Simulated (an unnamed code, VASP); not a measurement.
## One calculation of ScHCl, two programs

```
CELL_PARAMETERS angstrom
3.45852 0.00000 0.00000
-1.72926 2.99517 0.00000
0.00000 0.00000 23.73728
ATOMIC_POSITIONS crystal
Cl 0.00000 0.00000 0.37915
Cl 0.00000 0.00000 0.62085
Sc 0.66667 0.33333 0.44720
Sc 0.33333 0.66667 0.55280
H 0.33333 0.66667 0.46877
H 0.66667 0.33333 0.53123
```

Alike in both runs: functional PBE; dispersion D3(BJ); k mesh 9 × 9 × 1; occupations gaussian, width 0.05 eV; no spin polarisation.

The unnamed code relaxed the structure, and its values are those at the end. VASP's run is a single point on that final structure, the one shown.

|  | VASP | unnamed code |
| --- | --- | --- |
| version | VASP 6.6.1 | unnamed code |
| potentials or method | VASP PAW PBE potentials, release 64 (Cl, Sc_sv, H) | scalar-relativistic, plane waves, PAW |
| plane-wave cutoff (eV) | 400 | 420 |
| valence electrons in the cell | 38 | 38 |

The unnamed code gave:

```
gap on the k mesh at the Fermi level (eV)  : none
rms of the force components (eV/Å)         : 0.012
work function, face that differs most (eV) : 3.81
```

**Question.** Estimate VASP's values.

**Answer.** gap on the k mesh at the Fermi level (eV): none; rms of the force components (eV/Å): 0.020; work function, face that differs most (eV): 3.80.

A gap of «none» marks a metal or a gap that the smearing closes.

How long it took:

- unnamed code: 19 s of wall time on 1 thread of an Intel Xeon Platinum 8259CL (Skylake/Cascade Lake), started by `dft run input.yaml --threads 1 --pin off --max-ram 2211MiB --backend cpu --events-out ev --progress --plain --runs-dir out`.

Each run was timed once on a host shared with other jobs, which can slow it. The unnamed code's time covers its whole relaxation, of 2 steps. The unnamed code was a development build.
